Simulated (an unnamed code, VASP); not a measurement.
This is a calculation of SiF for the unnamed code.

File input:

```
crystal:
  lattice:
    - [3.0286, 0.0, 0.0]
    - [0.0, 3.0286, 0.0]
    - [0.0, 0.0, 3.0286]
  atoms:
    - { symbol: Si, position: [0.5, 0.5, 0.5] }
    - { symbol: F, position: [0.0, 0.0, 0.0] }
hamiltonian:
  xc: { exchange: pbesol, correlation: pbesol, exx: { coeff: 0.25 } }
  pseudopotentials: { kind: paw }
kpoints:
  mp_grid: { grid: [5, 5, 5] }
scf:
  occupations: { method: fermi_dirac, width: 0.05 }
output:
  forces: true
  stress: true
  eigenvalues: true
relax:
  f_tol: 0.01
  max_steps: 40
  cell: { stress_tol: 0.05 }
```

Q: Set up the same calculation for VASP 6.6.1. Potentials there: VASP PAW PBE potentials, release 64 (Si, F).

A: As run (the cutoff follows the program's own potentials):

The input POSCAR:

```
SiF
1.0
    3.0286000000      0.0000000000      0.0000000000
    0.0000000000      3.0286000000      0.0000000000
    0.0000000000      0.0000000000      3.0286000000
Si F
1 1
Direct
    0.5000000000      0.5000000000      0.5000000000
    0.0000000000      0.0000000000      0.0000000000
```

INCAR.step1

```
PREC = Accurate ; ENCUT = 600
EDIFF = 1E-5 ; ISMEAR = -1
SIGMA = 0.05 ; LREAL = False
LASPH = True ; NELM = 80
ALGO = Normal ; LWAVE = True
LCHARG = False ; GGA = PE
NBANDS = 12
```

INCAR.step2

```
PREC = Accurate ; ENCUT = 600
EDIFF = 1E-7 ; ISMEAR = -1
SIGMA = 0.05 ; LREAL = False
LASPH = True ; NELM = 80
ALGO = Normal ; ISIF = 3
LWAVE = False ; LCHARG = False
GGA = PS ; LHFCALC = True
AEXX = 0.25 ; PRECFOCK = Normal
IBRION = 2 ; NSW = 60
EDIFFG = -0.01 ; ISTART = 1
```

KPOINTS

```
regular mesh
0
Gamma
  5 5 5
```

Potentials or basis: VASP PAW PBE potentials, release 64 (Si, F).

The run is started by

```bash
$ cat potpaw_PBE.64/Si/POTCAR potpaw_PBE.64/F/POTCAR > POTCAR
$ cp INCAR.step1 INCAR
$ mpirun -np 1 vasp_std > vasp.out
$ cp INCAR.step2 INCAR
$ mpirun -np 1 vasp_std > vasp.out
```

Both were run:

|  | VASP | unnamed code | unnamed code less VASP |
| --- | --- | --- | --- |
| gap on the k mesh at the Fermi level, each at its own relaxed structure (eV) | none | none | - |
| relaxed volume (Å³/atom) | 13.08 | 13.14 | +0.057 |
| relaxed length of the cell vector where the two differ most in proportion (Å) | 2.969 | 2.973 | +0.0043 |

VASP's potentials were made for PBE, not for PBEsol-based global hybrid. A gap of «none» marks a metal or a gap that the smearing closes.

The k mesh is coarse, so the values compare programs but aren't converged. Noted on the unnamed code's run: the plane-wave basis is chosen anew once the cell has moved, so the energies of steps on either side of that aren't comparable.

Cost of the runs:

|  | unnamed code | VASP |
| --- | --- | --- |
| wall time | 114 s | not given |
| run on | 2 threads | 1 core |
| processor | AMD EPYC 7R13 (Zen 3) | Intel Xeon 6975P-C (Granite Rapids) |
| GPUs | 1 NVIDIA H100 GPU | none |
| launch command | not recorded | `mpirun -np 1 vasp_std > vasp.out` |

Each run was timed once on a shared host, so it is rough. The unnamed code's time covers its whole relaxation, of 7 steps. The unnamed code was a development build. These times show the scale of the cost.
